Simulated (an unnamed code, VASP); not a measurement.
# CaSn3N2: VASP beside the unnamed code

Contents of INCAR:

```
SYSTEM = CaSn3N2
ALGO = Normal
EDIFF = 1E-6
ENCUT = 520
GGA = PE
ISIF = 2
ISMEAR = 0
LASPH = .TRUE.
LCHARG = .FALSE.
LREAL = .FALSE.
LWAVE = .FALSE.
NBANDS = 74
NELM = 60
PREC = Accurate
SIGMA = 0.1
```

Contents of KPOINTS:

```
k-points
0
G
  4 2 4
  0 0 0
```

File POSCAR:

```
CaSn3N2
1.0
    4.7122343100      0.0000000000      0.0000000000
    0.0000000000     12.6298545300      0.0000000000
    0.0000000000      0.0000000000      4.3144831200
Ca Sn N
2 6 4
Direct
    0.0000000000      0.0000000000      0.3665930000
    0.5000000000      0.5000000000      0.6334070000
    0.0000000000      0.1734460000      0.9151120200
    0.0000000000      0.8265540000      0.9151120200
    0.5000000000      0.3265540000      0.0848879800
    0.5000000000      0.6734460000      0.0848879800
    0.5000000000      0.0000000000      0.7295960200
    0.0000000000      0.5000000000      0.2704039800
    0.5000000000      0.1649970000      0.8951770100
    0.5000000000      0.8350030000      0.8951770100
    0.0000000000      0.3350030000      0.1048229900
    0.0000000000      0.6649970000      0.1048229900
```

Input for the unnamed code:

```yaml
crystal:
  lattice:
    - [4.71223431, 0.0, 0.0]
    - [0.0, 12.62985453, 0.0]
    - [0.0, 0.0, 4.31448312]
  atoms:
    - { symbol: Ca, position: [0.0, 0.0, 0.366593] }
    - { symbol: Ca, position: [0.5, 0.5, 0.633407] }
    - { symbol: Sn, position: [0.0, 0.173446, 0.91511202] }
    - { symbol: Sn, position: [0.0, 0.826554, 0.91511202] }
    - { symbol: Sn, position: [0.5, 0.326554, 0.08488798] }
    - { symbol: Sn, position: [0.5, 0.673446, 0.08488798] }
    - { symbol: Sn, position: [0.5, 0.0, 0.72959602] }
    - { symbol: Sn, position: [0.0, 0.5, 0.27040398] }
    - { symbol: "N", position: [0.5, 0.164997, 0.89517701] }
    - { symbol: "N", position: [0.5, 0.835003, 0.89517701] }
    - { symbol: "N", position: [0.0, 0.335003, 0.10482299] }
    - { symbol: "N", position: [0.0, 0.664997, 0.10482299] }
basis:
  ecutwfc: 420
kpoints:
  mp_grid: { grid: [4, 2, 4] }
hamiltonian:
  xc: pbe
scf:
  occupations: { method: gaussian, width: 0.1 }
  lower_state_search: "off"
output:
  forces: true
  stress: true
  eigenvalues: true
```

Change from the starting cell: species swapped into the SrCu2O3 type (Pmmn, No. 59).

Alike in both runs: task single point; functional PBE; k mesh 4 × 2 × 4; occupations gaussian, width 0.1 eV; no spin polarisation.

|  | VASP | unnamed code |
| --- | --- | --- |
| version | VASP 6.6.1 | unnamed code |
| potentials or method | VASP PAW PBE potentials, release 64 (Ca_sv, Sn_d, N) | scalar-relativistic, plane waves, PAW |
| plane-wave cutoff (eV) | 520 | 420 |
| valence electrons in the cell | 124 | 124 |

The unnamed code gave:

| Property | Result |
| --- | --- |
| gap on the k mesh at the Fermi level (eV) | none |
| pressure (GPa) | 7.5 |
| traceless stress, the component that is largest in VASP (GPa) | -1.65 |
| rms of the force components (eV/Å) | 0.562 |

Task: Which values does VASP return?

Result: gap on the k mesh at the Fermi level (eV): none; pressure (GPa): 7.5; traceless stress, the component that is largest in VASP (GPa): -1.72; rms of the force components (eV/Å): 0.563.

Atom by atom the forces differ by 0.004 eV/Å (rms over components). A gap of «none» marks a metal or a gap that the smearing closes. The functional is the same, so the differences come from potentials, cutoffs and numerics.

The k mesh is coarse, so the values compare programs but aren't converged.

How long it took:

|  | VASP | unnamed code |
| --- | --- | --- |
| wall time | not given | 21 s |
| run on | 1 core | 1 thread |
| processor | Intel Xeon 6975P-C (Granite Rapids) | Arm Neoverse V2 |
| launch command | `mpirun -np 1 vasp_std > vasp.out` | `dft run input.yaml --threads 1 --pin off --max-ram 2560MiB --backend cpu --events-out ev --progress --plain --runs-dir out` |

Each time is that of a single run on a shared host, so it is rough. A time includes anything else that the run computed. The unnamed code was a development build. These times show the scale of the cost.
